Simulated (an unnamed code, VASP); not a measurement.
**GaN in VASP and in the unnamed code**

```
Ga N
1.0
    -0.23789    2.14105    2.14105
     2.14105   -0.23789    2.14105
     2.14105    2.14105   -0.23789
Ga N
1 1
Direct
  0.00000 0.00000 0.00000
  0.75000 0.75000 0.75000
```

Alike in both runs: task single point; functional r2SCAN; k mesh 12 × 12 × 12; occupations gaussian, width 0.05 eV; no spin polarisation.

|  | VASP | unnamed code |
| --- | --- | --- |
| version | VASP 6.6.1 | unnamed code |
| potentials or method | VASP PAW PBE potentials, release 64 (Ga_d, N), cutoff 520 eV | scalar-relativistic, plane waves, PAW |
| valence electrons in the cell | 18 | 18 |

The unnamed code gave:

| Quantity | Value |
| --- | --- |
| gap on the k mesh at the Fermi level (eV) | 1.43 |
| least direct gap on the mesh (eV) | 1.43 |
| pressure (GPa) | 7.1 |
| traceless stress, the component that is largest in VASP (GPa) | 24.97 |
| rms of the force components (eV/Å) | 1.764 |

**Question.** Which values does VASP return?

**Answer.** gap on the k mesh at the Fermi level (eV): 1.42; least direct gap on the mesh (eV): 1.42; pressure (GPa): 8.1; traceless stress, the component that is largest in VASP (GPa): 25.23; rms of the force components (eV/Å): 1.794.

VASP's potentials were made for PBE, not for r2SCAN. Atom by atom the forces differ by 0.030 eV/Å (rms over components).

How long it took:

- unnamed code: 22 s of wall time on 1 thread of an Intel Xeon at 2.5 GHz (Skylake/Cascade Lake), started by `dft run input.yaml --threads 1 --pin off --max-ram 2560MiB --backend cpu --events-out ev --progress --plain --runs-dir out`.

Each time is that of a single run on a host shared with other jobs, which can slow it. A time includes anything else that the run computed. The unnamed code was a development build.
